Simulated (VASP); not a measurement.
# Te2Mo in VASP: single point with HSE06

Aim: the single point of Te2Mo with HSE06.

All numbers are computed with VASP 6.6.1; they aren't measurements. Logs are shortened: lines on timing, memory, paths and dates and some standing lists are left out, and cuts for length are marked.

### 1 The cell of the first run

The cell holds a slab with vacuum, 3 atoms: a = 3.561 Å, b = 3.561 Å, c = 31.534 Å, α = 90.00°, β = 90.00°, γ = 120.00°.

### 2 Single point, HSE06

Contents of POSCAR:

```
Te2Mo
1.0
    3.5613615028      0.0000000000      0.0000000000
   -1.7806807514      3.0842295335      0.0000000000
    0.0000000000      0.0000000000     31.5341825584
Mo Te
1 2
Direct
    0.3333333333      0.6666666667      0.2854045759
    0.6666666667      0.3333333333      0.3421377286
    0.6666666667      0.3333333333      0.2286714232
```

Contents of INCAR.step1:

```
  ALGO = Normal
  DIPOL = 0.5 0.5 0.285
  EDIFF = 1E-5
  ENCUT = 520
  GGA = PE
  IDIPOL = 3
  ISIF = 2
  ISMEAR = 0
  LASPH = True
  LDIPOL = True
  LREAL = False
  LWAVE = True
  NBANDS = 20
  NELM = 60
  PREC = Accurate
  SIGMA = 0.01
```

Contents of INCAR.step2:

```
  ALGO = Normal
  DIPOL = 0.5 0.5 0.285
  EDIFF = 1E-6
  ENCUT = 520
  GGA = PE
  HFSCREEN = 0.2079
  IDIPOL = 3
  ISIF = 2
  ISMEAR = 0
  ISTART = 1
  LASPH = True
  LCHARG = True
  LDIPOL = True
  LELF = True
  LHFCALC = True
  LREAL = False
  LVACPOTAV = True
  LVHAR = True
  LWAVE = False
  NBANDS = 20
  NELM = 60
  PREC = Accurate
  PRECFOCK = Normal
  SIGMA = 0.01
```

Contents of KPOINTS:

```
k-points
0
Gamma
  6 6 1
```

Potentials or basis: VASP PAW PBE potentials, release 64 (Mo_sv, Te).

Run with:

```console
$ cat potpaw_PBE.64/Mo_sv/POTCAR potpaw_PBE.64/Te/POTCAR > POTCAR
$ cp INCAR.step1 INCAR
$ mpirun -np 1 vasp_std > vasp.out
$ cp INCAR.step2 INCAR
$ mpirun -np 1 vasp_std > vasp.out
```

OUTCAR:

```text
EDIFF = 1E-6
   ENCUT = 520
   GGA = PE
   HFSCREEN = 0.2079
   ISIF = 2
   ISMEAR = 0
   ISTART = 1
   LASPH = True
   LHFCALC = True
   LREAL = False
   NELM = 60
   PREC = Accurate
   PRECFOCK = Normal

 ion  position               nearest neighbor table
   1  0.333  0.667  0.285-   2 2.73   3 2.73   2 2.73   3 2.73   2 2.73   3 2.73
   2  0.667  0.333  0.342-   1 2.73   1 2.73   1 2.73   3 3.58
   3  0.667  0.333  0.229-   1 2.73   1 2.73   1 2.73   2 3.58

  LATTYP: Found a hexagonal cell.
 ALAT       =     3.5613615028
 C/A-ratio  =     8.8545300817

  Lattice vectors:

 A1 = (   3.5613615028,   0.0000000000,   0.0000000000)
 A2 = (  -1.7806807514,   3.0842295335,   0.0000000000)
 A3 = (   0.0000000000,   0.0000000000,  31.5341825584)

Analysis of symmetry for initial positions (statically):
=====================================================================
 Subroutine PRICEL returns:
 Original cell was already a primitive cell.

 Routine SETGRP: Setting up the symmetry group for a
 hexagonal supercell.

 Subroutine GETGRP returns: Found 12 space group operations
 (whereof  6 operations were pure point group operations)
 out of a pool of 24 trial point group operations.

The static configuration has the point symmetry C_3v.
 The point group associated with its full space group is D_3h.

Analysis of symmetry for dynamics (positions and initial velocities):
=====================================================================
 Subroutine PRICEL returns:
 Original cell was already a primitive cell.

 Routine SETGRP: Setting up the symmetry group for a
 hexagonal supercell.

 Subroutine GETGRP returns: Found 12 space group operations
 (whereof  6 operations were pure point group operations)
 out of a pool of 24 trial point group operations.

The dynamic configuration has the point symmetry C_3v.
 The point group associated with its full space group is D_3h.

 Subroutine INISYM returns: Found 12 space group operations
 (whereof  6 operations are pure point group operations),
 and found     1 'primitive' translations

----------------------------------------------------------------------------------------

                                     Primitive cell

  volume of cell :     346.3732
[... 81 lines left out ...]
   POTIM  = 0.5000    time-step for ionic-motion
   TEBEG  =    0.0;   TEEND  =   0.0 temperature during run
   PSTRESS=    0.0 pullay stress
   NELECT =      26.0000    total number of electrons
   NUPDOWN=      -1.0000    fix difference up-down
   EMIN   =  10.00;   EMAX   =-10.00  energy-range for DOS
   EFERMI =   0.00;   METHOD = LEGACY
   ISMEAR =     0;   SIGMA  =   0.01  broadening in eV -4-tet -1-fermi 0-gaus
   EFERMI_NEDOS =   21; number of points for ismear=-14 and -15
   IALGO  =     38    algorithm
   IMIX   =      1    mixing-type and parameters
     AMIX     =   0.40;   BMIX     =  1.00
     AMIX_MAG =   1.60;   BMIX_MAG =  1.00
  volume/ion in A,a.u.               =     115.46       779.15
  Fermi-wavevector in a.u.,A,eV,Ry     =   0.690586  1.305019  6.488743  0.476909
  Thomas-Fermi vector in A             =   1.771996
   LORBIT       =      0    0 simple, 1 ext, 2 COOP (PROOUT), +10 PAW based schemes
   GGA     = PE    functional components
   LHFCALC =     T    Hartree Fock is set to
   PRECFOCK=normal    Normal, Fast or Accurate (Low or Medium for compatibility)
   ENCUT4O =  -1.0   cutoff for four orbital integrals eV
   NKREDX  =     1    reduce k-point grid by
   NKREDY  =     1    reduce k-point grid by
   NKREDZ  =     1    reduce k-point grid by
   AEXX    =    0.2500 exact exchange contribution
   HFSCREEN=    0.2079 screening length (either q_TF or 0.3 A-1)
   HFSCREENC=   0.2079 screening length for correlation (either q_TF or 0.3 A-1)
   ENCUTFOCK=  -1.0 apply spherical cutoff to Coloumb kernel
   IVDW    =     0    specifies the selected vdW correction
   LEPSILON=     F    determine dielectric tensor
   LRPA    =     F    only Hartree local field effects (RPA)
 non-spin polarized calculation
 Gauss-broadening in eV      SIGMA  =   0.01
  energy-cutoff  :      520.00
  volume of cell :      346.37
 maximum number of plane-waves:      9441
 NGX is ok and might be reduce to    28
  NGX = 20; NGY = 20; NGZ =180

 number of electron      26.0000001 magnetization

 dipolmoment           0.000000      0.000000     -0.000004 electrons x Angstroem

 Free energy of the ion-electron system (eV)
  ---------------------------------------------------
  ext. energy  EPLUGINS =         0.00000000
  ---------------------------------------------------
  free energy    TOTEN  =       -21.79390243 eV

  energy without entropy =      -21.79390243  energy(sigma->0) =      -21.79390243

 E-fermi :  -2.3921     XC(G=0):  -2.2264

 val. band max:       -2.4449509645   @ k =   0.3333   0.3333   0.0000
 cond. band min:      -0.9915226812   @ k =   0.3333   0.3333   0.0000
 fundamental gap:      1.4534282834
 Fermi energy:        -2.3921136273

 k-point     1 :       0.0000    0.0000    0.0000
  band No.  band energies     occupation
      1     -67.1904      2.00000
      2     -39.9192      2.00000
      3     -39.8008      2.00000
      4     -39.8008      2.00000
      5     -16.2837      2.00000
      6     -15.1736      2.00000
[... 150 lines left out ...]
     19       3.4527      0.00000
     20       5.5758      0.00000

------------------------ aborting loop because EDIFF is reached ----------------------------------------

 vacuum level on the upper side and lower side of the slab       (xc-potential included)        -0.113        -0.112

  FORCE on cell =-STRESS in cart. coord.  units (eV):
  Direction    XX          YY          ZZ          XY          YZ          ZX
  --------------------------------------------------------------------------------------
  -------------------------------------------------------------------------------------
  Total       -1.5543027     -1.5543027     -1.0843448      0.0000000     -0.0000000      0.0000000
  in kB       -7.1895526     -7.1895526     -5.0157242      0.0000000     -0.0000000      0.0000000
  external PRESSURE =      -6.4649431 kB  Pullay stress =       0.0000000 kB

 VOLUME and BASIS-vectors are now :
 -----------------------------------------------------------------------------
  energy-cutoff  :      520.00
  volume of cell :      346.37
      direct lattice vectors                 reciprocal lattice vectors
     3.561361503  0.000000000  0.000000000     0.280791489  0.162115042  0.000000000
    -1.780680751  3.084229533  0.000000000     0.000000000  0.324230084  0.000000000
     0.000000000  0.000000000 31.534182558     0.000000000  0.000000000  0.031711620

 POSITION                                       TOTAL-FORCE (eV/Angst)
 -----------------------------------------------------------------------------------
     -0.00000      2.05615      9.00000        -0.000000     -0.000000     -0.000000
      1.78068      1.02808     10.78903         0.000000      0.000000     -0.304457
      1.78068      1.02808      7.21097         0.000000      0.000000      0.304457
 -----------------------------------------------------------------------------------
    total drift:                               -0.000002      0.000004     -0.000009

  FREE ENERGIE OF THE ION-ELECTRON SYSTEM (eV)
  ---------------------------------------------------
  free  energy   TOTEN  =       -21.7939024340 eV

  energy  without entropy=      -21.7939024340  energy(sigma->0) =      -21.79390243

 vacuum level on the upper side and lower side of the slab         2.790         2.790
```

OSZICAR.step1:

```text
N       E                     dE             d eps       ncg     rms          rms(c)
DAV:   1     0.127128268172E+03    0.12713E+03   -0.11737E+04   392   0.924E+02
DAV:   2    -0.703467051277E+01   -0.13416E+03   -0.13075E+03   396   0.178E+02
DAV:   3    -0.184487327327E+02   -0.11414E+02   -0.11303E+02   396   0.451E+01
[... 12 lines left out ...]
DAV:  16    -0.180180201095E+02   -0.93905E-04   -0.62400E-06   268   0.104E-02    0.535E-03
DAV:  17    -0.180181152845E+02   -0.95175E-04   -0.47786E-06   264   0.803E-03    0.230E-03
DAV:  18    -0.180181450910E+02   -0.29807E-04   -0.53271E-07   228   0.303E-03    0.861E-04
DAV:  19    -0.180181575365E+02   -0.12445E-04   -0.32226E-07   208   0.153E-03    0.718E-04
DAV:  20    -0.180181637494E+02   -0.62129E-05   -0.13457E-07   192   0.909E-04
   1 F= -.18018164E+02 E0= -.18018164E+02  d E =-.763223E-54
```

Wall time 35 min (1 thread of Intel Xeon Platinum 8175M at 2.50GHz (Skylake/Cascade Lake), shared host); peak memory 0.64 GiB.

What came out:

- Free energy: -21.7939 eV
- Largest force: 0.304 eV/Å
- Band gap on the k mesh: 1.45 eV
- Ionisation potential of the upper face: 5.23 eV

Forces on the atoms (eV/Å):
```
Mo   0.000  0.000  0.000
Te   0.000  0.000 -0.304
Te   0.000  0.000  0.304
```

Caveat: the PAW data sets were made with another functional, which shifts forces and pressure a little; spin-orbit coupling is left out, which moves the levels of the heavy elements.
